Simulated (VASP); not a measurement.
# SnO2: single point with PBE+D3(BJ)

SnO2, a slab with vacuum:

```
Sn O
1.0
     3.47200    0.00000    0.00000
    -1.73600    3.00684    0.00000
     0.00000    0.00000   32.00000
Sn O
1 2
Direct
  0.00000 0.00000 0.50000
  0.33333 0.66667 0.53503
  0.66667 0.33333 0.46497
```

```json
{
  "Program": "VASP 6.6.1",
  "Task": "single point",
  "Functional": "PBE",
  "Dispersion": "D3(BJ)",
  "Potentials or basis": "VASP PAW PBE potentials, release 64 (Sn_d, O)",
  "Cutoff": "520 eV",
  "k mesh": "9 × 9 × 1",
  "Occupations": "gaussian, width 0.02 eV",
  "Spin": "no spin polarisation",
  "Dipole correction": "yes",
  "Further INCAR settings": "ALGO = Normal; EDIFF = 1e-06; NBANDS = 20; NELMDL = -8"
}
```

```yaml
Largest_force: 1.874 eV/Å
Band_gap_on_the_k_mesh: 1.45 eV (least direct gap 1.68 eV)
Dispersion_energy_per_atom: -0.099 eV
```

Forces on the atoms (eV/Å):
```
Sn   0.000  0.000  0.000
O    0.000  0.000 -1.874
O    0.000  0.000  1.874
```

Levels at points of the mesh, in eV from the valence-band top:
```tsv
k point	band 9	band 10	band 11	band 12	band 13	band 14	band 15	band 16	band 17	band 18
(0.00, 0.00, 0.00)	-0.89	-0.89	-0.66	-0.66	-0.23	1.45	4.64	8.04	8.14	8.36
```

It took 3.1 min on 1 thread of Intel(R) Xeon(R) Processor (Emerald Rapids), with other jobs on the host, peak memory 0.47 GiB.

Caveat: spin-orbit coupling is left out, which moves the levels of the heavy elements.
